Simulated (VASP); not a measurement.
# WSeS in VASP: further runs

Runs on WSeS. Level: PBE+D3(BJ). Tasks: single point.

Program: VASP 6.6.1. These are calculated values, not measurements. Logs are shortened: lines on timing, memory, paths and dates and some standing lists are left out, and cuts for length are marked.

**1. The cell of the first run**

The cell holds a slab with vacuum, 3 atoms: a = 3.222 Å, b = 3.222 Å, c = 32.000 Å, α = 90.00°, β = 90.00°, γ = 120.00°.

**2. Single point, PBE+D3(BJ)**

The input, INCAR:

```
SYSTEM = WSeS
PREC = Accurate
ENCUT = 400
EDIFF = 1E-6
ISMEAR = 0
SIGMA = 0.02
LREAL = .FALSE.
LASPH = .TRUE.
NELM = 120
ALGO = Normal
ISIF = 2
LWAVE = .FALSE.
LCHARG = .TRUE.
LDIPOL = .TRUE.
IDIPOL = 3
DIPOL = 0.5 0.5 0.500
GGA = PE
IVDW = 12
LELF = .TRUE.
LVHAR = .TRUE.
LVACPOTAV = .TRUE.
NBANDS = 20
GGA_COMPAT = .FALSE.
NELMDL = -8
```

The input, KPOINTS:

```
Automatic mesh
0
G
  12 12 1
  0 0 0
```

The input, POSCAR:

```
WSeS
1.0
    3.2220000000      0.0000000000      0.0000000000
   -1.6110000000      2.7903338510      0.0000000000
    0.0000000000      0.0000000000     32.0000000000
W S Se
1 1 1
Direct
    0.0000000000      0.0000000000      0.5017373861
    0.3333333333      0.6666666667      0.5482711738
    0.3333333333      0.6666666667      0.4498961738
```

Potentials or basis: VASP PAW PBE potentials, release 64 (W_sv, S, Se).

Run with:

```sh
> cat potpaw_PBE.64/W_sv/POTCAR potpaw_PBE.64/S/POTCAR potpaw_PBE.64/Se/POTCAR > POTCAR
> mpirun -np 1 vasp_std > vasp.out
```

OUTCAR:

```text
SYSTEM = WSeS
   PREC = Accurate
   ENCUT = 400
   EDIFF = 1E-6
   ISMEAR = 0
   LREAL = .FALSE.
   LASPH = .TRUE.
   NELM = 120
   ISIF = 2
   GGA = PE
   IVDW = 12
   NELMDL = -8
 IVDW          = 12

 ion  position               nearest neighbor table
   1  0.000  0.000  0.502-   2 2.38   2 2.38   2 2.38   3 2.49   3 2.49   3 2.49
   2  0.333  0.667  0.548-   1 2.38   1 2.38   1 2.38
   3  0.333  0.667  0.450-   1 2.49   1 2.49   1 2.49

  LATTYP: Found a hexagonal cell.
 ALAT       =     3.2220000000
 C/A-ratio  =     9.9317194289

  Lattice vectors:

 A1 = (   3.2220000000,   0.0000000000,   0.0000000000)
 A2 = (  -1.6110000000,   2.7903338510,   0.0000000000)
 A3 = (   0.0000000000,   0.0000000000,  32.0000000000)

Analysis of symmetry for initial positions (statically):
=====================================================================
 Subroutine PRICEL returns:
 Original cell was already a primitive cell.

 Routine SETGRP: Setting up the symmetry group for a
 hexagonal supercell.

 Subroutine GETGRP returns: Found  6 space group operations
 (whereof  6 operations were pure point group operations)
 out of a pool of 24 trial point group operations.

The static configuration has the point symmetry C_3v.

Analysis of symmetry for dynamics (positions and initial velocities):
=====================================================================
 Subroutine PRICEL returns:
 Original cell was already a primitive cell.

 Routine SETGRP: Setting up the symmetry group for a
 hexagonal supercell.

 Subroutine GETGRP returns: Found  6 space group operations
 (whereof  6 operations were pure point group operations)
 out of a pool of 24 trial point group operations.

The dynamic configuration has the point symmetry C_3v.

 Subroutine INISYM returns: Found  6 space group operations
 (whereof  6 operations are pure point group operations),
 and found     1 'primitive' translations

----------------------------------------------------------------------------------------

                                     Primitive cell

  volume of cell :     287.6946

  direct lattice vectors                    reciprocal lattice vectors
     3.222000000  0.000000000  0.000000000     0.310366232  0.179190028  0.000000000
    -1.611000000  2.790333851  0.000000000     0.000000000  0.358380055  0.000000000
     0.000000000  0.000000000 32.000000000     0.000000000  0.000000000  0.031250000

  length of vectors
     3.222000000  3.222000000 32.000000000     0.358380055  0.358380055  0.031250000

  position of ions in fractional coordinates (direct lattice)
     0.000000000  0.000000000  0.501737386
     0.333333333  0.666666667  0.548271174
     0.333333333  0.666666667  0.449896174

  ion indices of the primitive-cell ions
   primitive index   ion index
                 1           1
                 2           2
                 3           3

----------------------------------------------------------------------------------------

 KPOINTS: Automatic mesh

Automatic generation of k-mesh.
 Grid dimensions read from file:
 generate k-points for:   12   12    1

 Generating k-lattice:

  Cartesian coordinates                     Fractional coordinates (reciprocal lattice)
     0.025863853  0.014932502  0.000000000     0.083333333  0.000000000  0.000000000
     0.000000000  0.029865005  0.000000000     0.000000000  0.083333333  0.000000000
     0.000000000  0.000000000  0.031250000     0.000000000  0.000000000  1.000000000

  Length of vectors
     0.029865005  0.029865005  0.031250000

  Shift w.r.t. Gamma in fractional coordinates (k-lattice)
     0.000000000  0.000000000  0.000000000

 Subroutine IBZKPT returns following result:
 ===========================================

 Found     19 irreducible k-points:

 Following reciprocal coordinates:
            Coordinates               Weight
  0.000000  0.000000  0.000000      1.000000
  0.083333  0.000000  0.000000      6.000000
  0.166667  0.000000  0.000000      6.000000
  0.250000  0.000000  0.000000      6.000000
  0.333333  0.000000  0.000000      6.000000
  0.416667 -0.000000  0.000000      6.000000
[... 11 lines left out ...]
  0.333333  0.250000  0.000000     12.000000
  0.333333  0.333333  0.000000      2.000000
   k-points           NKPTS =     19   k-points in BZ     NKDIM =     19   number of bands    NBANDS=     20
   number of dos      NEDOS =    301   number of ions     NIONS =      3
   total plane-waves  NPLWV = 120960
   dimension x,y,z NGX =    24 NGY =   24 NGZ =  210
   dimension x,y,z NGXF=    48 NGYF=   48 NGZF=  420
   ions per type =               1   1   1
   NGX,Y,Z   is equivalent  to a cutoff of  12.38, 12.38, 10.91 a.u.
   NGXF,Y,Z  is equivalent  to a cutoff of  24.77, 24.77, 21.82 a.u.
 SYSTEM =  WSeS
   PREC   = accura    normal or accurate (medium, high low for compatibility)
   ISTART =      0    job   : 0-new  1-cont  2-samecut
   ICHARG =      2    charge: 1-file 2-atom 10-const
   ISPIN  =      1    spin polarized calculation?
   LNONCOLLINEAR =      F non collinear calculations
   LSORBIT =      F    spin-orbit coupling
   LASPH  =      T    aspherical Exc in radial PAW
   ENCUT  =  400.0 eV  29.40 Ry    5.42 a.u.   5.25  5.25 52.18*2*pi/ulx,y,z
   NELM   =    120;   NELMIN=  2; NELMDL= -8     # of ELM steps
   EDIFF  = 0.1E-05   stopping-criterion for ELM
   LREAL  =      F    real-space projection
   EDIFFG = 0.1E-04   stopping-criterion for IOM
   NSW    =      0    number of steps for IOM
   IBRION =     -1    ionic relax: 0-MD 1-quasi-New 2-CG
   NFREE  =      0    steps in history (QN), initial steepest desc. (CG)
   ISIF   =      2    stress and relaxation
   ISYM   =      2    0-nonsym 1-usesym 2-fastsym
   POTIM  = 0.5000    time-step for ionic-motion
   TEBEG  =    0.0;   TEEND  =   0.0 temperature during run
   PSTRESS=    0.0 pullay stress
   NELECT =      26.0000    total number of electrons
   NUPDOWN=      -1.0000    fix difference up-down
   EMIN   =  10.00;   EMAX   =-10.00  energy-range for DOS
   EFERMI =   0.00;   METHOD = LEGACY
   ISMEAR =     0;   SIGMA  =   0.02  broadening in eV -4-tet -1-fermi 0-gaus
   EFERMI_NEDOS =   21; number of points for ismear=-14 and -15
   IALGO  =     38    algorithm
   IMIX   =      4    mixing-type and parameters
     AMIX     =   0.40;   BMIX     =  1.00
     AMIX_MAG =   1.60;   BMIX_MAG =  1.00
  volume/ion in A,a.u.               =      95.90       647.15
  Fermi-wavevector in a.u.,A,eV,Ry     =   0.734664  1.388314  7.343487  0.539731
  Thomas-Fermi vector in A             =   1.827672
   LORBIT       =      0    0 simple, 1 ext, 2 COOP (PROOUT), +10 PAW based schemes
   GGA     = PE    functional components
   LHFCALC =     F    Hartree Fock is set to
   AEXX    =    0.0000 exact exchange contribution
   IVDW    =    12    specifies the selected vdW correction
   LEPSILON=     F    determine dielectric tensor
   LRPA    =     F    only Hartree local field effects (RPA)
 non-spin polarized calculation
 Gauss-broadening in eV      SIGMA  =   0.02
  energy-cutoff  :      400.00
  volume of cell :      287.69
 maximum number of plane-waves:      5261
 NGX is ok and might be reduce to    24
   NGX = 11   NGY = 11   NGZ =105

 number of electron      26.0000002 magnetization

 dipolmoment           0.000000      0.000000      0.033818 electrons x Angstroem

 Free energy of the ion-electron system (eV)
  ---------------------------------------------------
  ext. energy  EPLUGINS =         0.00000000
  ---------------------------------------------------
  free energy    TOTEN  =       -22.53106582 eV

  energy without entropy =      -22.53106582  energy(sigma->0) =      -22.53106582

 E-fermi :  -2.7786     XC(G=0):  -2.4780

 val. band max:       -3.0663574628   @ k =   0.0000   0.0000   0.0000
 cond. band min:      -1.4744507230   @ k =   0.3333   0.3333   0.0000
 fundamental gap:      1.5919067399
 Fermi energy:        -2.7786142812

 k-point     1 :       0.0000    0.0000    0.0000
  band No.  band energies     occupation
      1     -77.0398      2.00000
      2     -41.3137      2.00000
      3     -41.1739      2.00000
      4     -41.1739      2.00000
      5     -18.1470      2.00000
      6     -16.4430      2.00000
[... 12 lines left out ...]
     19       2.0531      0.00000
     20       2.2225      0.00000

 k-point     2 :       0.0833    0.0000    0.0000
  band No.  band energies     occupation
      1     -77.0388      2.00000
      2     -41.3098      2.00000
      3     -41.1945      2.00000
      4     -41.1787      2.00000
      5     -18.0334      2.00000
      6     -16.3975      2.00000
[... 12 lines left out ...]
     19       2.2742      0.00000
     20       2.3885      0.00000

 k-point     3 :       0.1667    0.0000    0.0000
  band No.  band energies     occupation
      1     -77.0362      2.00000
      2     -41.2992      2.00000
      3     -41.2505      2.00000
      4     -41.1917      2.00000
      5     -17.7088      2.00000
      6     -16.2687      2.00000
[... 12 lines left out ...]
     19       2.7010      0.00000
     20       2.8057      0.00000

 k-point     4 :       0.2500    0.0000    0.0000
  band No.  band energies     occupation
      1     -77.0326      2.00000
      2     -41.3260      2.00000
      3     -41.2847      2.00000
      4     -41.2094      2.00000
      5     -17.2232      2.00000
      6     -16.0800      2.00000
[... 314 lines left out ...]
 k-point    18 :       0.3333    0.2500    0.0000
  band No.  band energies     occupation
      1     -77.0241      2.00000
      2     -41.4229      2.00000
      3     -41.3312      2.00000
      4     -41.2502      2.00000
      5     -15.7746      2.00000
      6     -15.5190      2.00000
[... 12 lines left out ...]
     19       4.4767      0.00000
     20       5.7675      0.00000

 k-point    19 :       0.3333    0.3333    0.0000
  band No.  band energies     occupation
      1     -77.0236      2.00000
      2     -41.4005      2.00000
      3     -41.3661      2.00000
      4     -41.2482      2.00000
      5     -15.6795      2.00000
      6     -15.4761      2.00000
[... 12 lines left out ...]
     19       3.7464      0.00000
     20       6.0961      0.00000

------------------------ aborting loop because EDIFF is reached ----------------------------------------

 Edisp (eV)   -0.98310

 E8    (eV) :    -0.4554

  FORCE on cell =-STRESS in cart. coord.  units (eV):
  Direction    XX          YY          ZZ          XY          YZ          ZX
  --------------------------------------------------------------------------------------
  -------------------------------------------------------------------------------------
  Total       1.38333     1.38333     3.59309     0.00000    -0.00000     0.00000
  in kB       7.70382     7.70382    20.00999     0.00000    -0.00000     0.00000
  external pressure =       11.81 kB  Pullay stress =        0.00 kB

 VOLUME and BASIS-vectors are now :
 -----------------------------------------------------------------------------
  energy-cutoff  :      400.00
  volume of cell :      287.69
      direct lattice vectors                 reciprocal lattice vectors
     3.222000000  0.000000000  0.000000000     0.310366232  0.179190028  0.000000000
    -1.611000000  2.790333851  0.000000000     0.000000000  0.358380055  0.000000000
     0.000000000  0.000000000 32.000000000     0.000000000  0.000000000  0.031250000

 POSITION                                       TOTAL-FORCE (eV/Angst)
 -----------------------------------------------------------------------------------
      0.00000      0.00000     16.05560         0.000000     -0.000000      0.106705
     -0.00000      1.86022     17.54468         0.000000      0.000000      1.093681
     -0.00000      1.86022     14.39668        -0.000000      0.000000     -1.200386
 -----------------------------------------------------------------------------------
    total drift:                                0.000000     -0.000000     -0.000681

  FREE ENERGIE OF THE ION-ELECTRON SYSTEM (eV)
  ---------------------------------------------------
  free  energy   TOTEN  =       -23.5141627620 eV

  energy  without entropy=      -23.5141627620  energy(sigma->0) =      -23.51416276

 vacuum level on the upper side and lower side of the slab         2.672         1.991
```

Wall time 82 s (1 thread of Intel Xeon 8481C, shared host); peak memory 0.38 GiB.

What came out:

* Free energy: -23.5142 eV
* Largest force: 1.200 eV/Å
* Band gap on the k mesh: 1.59 eV (least direct gap 1.68 eV)
* Dispersion energy per atom: -0.328 eV

Forces in eV/Å, atoms in the order of the input:
```
W    0.000  0.000  0.107
S    0.000  0.000  1.094
Se   0.000  0.000 -1.200
```

Caveat: spin-orbit coupling is left out, which moves the levels of the heavy elements.

**3. Single point, PBE+D3(BJ)**

This run uses another cell than the first one.

The input, INCAR:

```
  PREC = Accurate
  ENCUT = 400
  EDIFF = 1E-6
  ISMEAR = 0
  SIGMA = 0.02
  LREAL = F
  LASPH = T
  NELM = 120
  ALGO = Normal
  ISIF = 2
  LWAVE = F
  LCHARG = F
  LDIPOL = T
  IDIPOL = 3
  DIPOL = 0.5 0.5 0.500
  GGA = PE
  IVDW = 12
  NBANDS = 20
  GGA_COMPAT = F
  NELMDL = -8
```

The input, KPOINTS:

```
regular mesh
0
Gamma
  12 12 1
```

The input, POSCAR:

```
WSeS
1.0
    3.0930000000      0.0000000000      0.0000000000
   -1.5465000000      2.6786165739      0.0000000000
    0.0000000000      0.0000000000     32.0000000000
W S Se
1 1 1
Direct
    0.0000000000      0.0000000000      0.5018326433
    0.3333333333      0.6666666667      0.5500367988
    0.3333333333      0.6666666667      0.4481305488
```

Potentials or basis: VASP PAW PBE potentials, release 64 (W_sv, S, Se).

Run with:

```sh
> cat potpaw_PBE.64/W_sv/POTCAR potpaw_PBE.64/S/POTCAR potpaw_PBE.64/Se/POTCAR > POTCAR
> mpirun -np 1 vasp_std > vasp.out
```

It took 2 min on 1 thread of Intel Xeon 8481C, shared host; peak memory 0.31 GiB.

Results (log left out):

```
Free energy                : -23.3637 eV
Largest force              : 1.048 eV/Å
Band gap on the k mesh     : 1.76 eV (least direct gap 2.32 eV)
Dispersion energy per atom : -0.353 eV
```

Forces on the atoms (eV/Å):
```
W    0.000  0.000  0.021
S    0.000  0.000  1.027
Se   0.000  0.000 -1.048
```

Levels at points of the mesh, in eV from the valence-band top:
```
           k point  band 10  band 11  band 12  band 13  band 14  band 15  band 16  band 17
(0.00, 0.00, 0.00)    -2.59    -0.99    -0.99    -0.49     3.37     3.37     3.71     3.71
(0.50, 0.00, 0.00)    -3.24    -2.44    -1.03    -0.67     3.26     3.35     4.18     5.05
```

Caveat: spin-orbit coupling is left out, which moves the levels of the heavy elements.
